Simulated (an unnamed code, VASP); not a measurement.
**Ir: VASP beside the unnamed code**

```
Ir
1.0
     0.00000    1.90609    1.90609
     1.90609    0.00000    1.90609
     1.90609    1.90609    0.00000
Ir
1
Direct
  0.00000 0.00000 0.00000
```

Alike in both runs: task single point; functional LDA; k mesh 9 × 9 × 9; occupations fermi-dirac, width 0.1 eV; no spin polarisation.

|  | VASP | unnamed code |
| --- | --- | --- |
| version | VASP 6.6.1 | unnamed code |
| potentials or method | VASP PAW LDA potentials, release 64 (Ir), cutoff 520 eV | plane waves (420 eV) with PAW, scalar-relativistic |
| valence electrons in the cell | 9 | 17 |

VASP gave:

```
pressure (GPa) : 1.9
```

Estimate the unnamed code's values.

pressure (GPa): -0.7.

LDA's correlation is that of Perdew and Zunger in VASP and of Perdew and Wang (1992) in the unnamed code. VASP's potentials hold 9 valence electrons a cell and the unnamed code's 17, so a difference there can come from the potentials and not from the codes.

Spin-orbit coupling is off throughout.

Run times:

- unnamed code: 0.44 s of wall time on 2 threads of an Arm Neoverse V2, started by `dft run input.yaml --threads 2 --pin off --max-ram 5120MiB --backend cpu --events-out ev --progress --plain --runs-dir out`.

Each time is that of a single run on a shared host, so it is rough. A run may also have computed things that aren't shown. The unnamed code was a development build.
